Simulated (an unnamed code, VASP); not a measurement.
Li2O: VASP beside the unnamed code

```
Li O
1.0
     5.05907    0.00000    0.00000
    -2.52953    4.38128    0.00000
     0.00000    0.00000    2.70313
Li O
4 2
Direct
  0.50000 0.00000 0.50000
  0.00000 0.50000 0.50000
  0.50000 0.50000 0.50000
  0.00000 0.00000 0.50000
  0.33333 0.66667 0.99986
  0.66667 0.33333 0.00014
```

Alike in both runs: functional PBE; k mesh 3 × 3 × 3; occupations gaussian, width 0.15 eV; no spin polarisation.

The unnamed code relaxed the structure, and its values are those at the end. VASP's run is a single point on that final structure, the one shown.

```csv
,VASP,unnamed code
version,VASP 6.6.1,unnamed code
potentials or method,"VASP PAW PBE potentials, release 64 (Li_sv, O), cutoff 750 eV","scalar-relativistic, plane waves, PAW"
valence electrons in the cell,24,24
```

The unnamed code gave:

- pressure (GPa): 0.1

Question: Which values does VASP return?

Answer: Pressure (GPa): -0.2.

The k mesh is coarse, so the values compare programs but aren't converged.

Time and hardware:

|  | VASP | unnamed code |
| --- | --- | --- |
| wall time | not given | 7.1 s |
| run on | 1 core | 1 thread |
| processor | Intel Xeon Platinum 8488C (Sapphire Rapids) | Arm Neoverse V2 |
| launch command | `mpirun -np 1 vasp_std > vasp.out` | `dft run input.yaml --threads 1 --pin off --max-ram 2560MiB --backend cpu --events-out ev --progress --plain --runs-dir out` |

Each time is that of a single run on a shared host, so it is rough. The unnamed code's time covers its whole relaxation, of 10 steps. The unnamed code was a development build. These times show the scale of the cost.
